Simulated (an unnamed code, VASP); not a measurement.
# One calculation of Sc2Al3As3, two programs

```
Sc Al As
1.0
     3.90000    0.00000    0.00000
    -1.95000    3.37750    0.00000
     0.00000    0.00000   11.30000
Sc Al As
2 3 3
Direct
  0.33333 0.66667 0.13500
  0.66667 0.33333 0.86500
  0.66667 0.33333 0.60500
  0.00000 0.00000 0.50000
  0.33333 0.66667 0.39500
  0.66667 0.33333 0.27000
  0.33333 0.66667 0.73000
  0.00000 0.00000 0.00000
```

Alike in both runs: task relaxation of cell and atoms; functional PBE; k mesh 5 × 5 × 2; occupations gaussian, width 0.2 eV; no spin polarisation.

|  | VASP | unnamed code |
| --- | --- | --- |
| version | VASP 6.6.1 | unnamed code |
| potentials or method | VASP PAW PBE potentials, release 64 (Sc_sv, Al, As) | scalar-relativistic, plane waves, PAW |
| plane-wave cutoff (eV) | 600 | 420 |
| valence electrons in the cell | 46 | 76 |

```tsv
	VASP	unnamed code	unnamed code less VASP
gap on the k mesh at the Fermi level, each at its own relaxed structure (eV)	none	none	-
relaxed volume (Å³/atom)	20.24	20.17	-0.072
relaxed length of the cell vector where the two differ most in proportion (Å)	13.123	13.048	-0.0758
```

A gap of «none» marks a metal or a gap that the smearing closes. VASP's potentials hold 46 valence electrons a cell and the unnamed code's 76, so a difference there can come from the potentials and not from the codes.

The k mesh is coarse, so the values compare programs but aren't converged.

Run times:

- unnamed code: 45 s of wall time on 1 thread of an Arm Neoverse V1, started by `dft run input.yaml --threads 1 --pin off --max-ram 2560MiB --backend cpu --events-out ev --progress --plain --runs-dir out`.

Each run was timed once on a shared host, so it is rough. The unnamed code's time covers its whole relaxation, of 7 steps. The unnamed code was a development build.
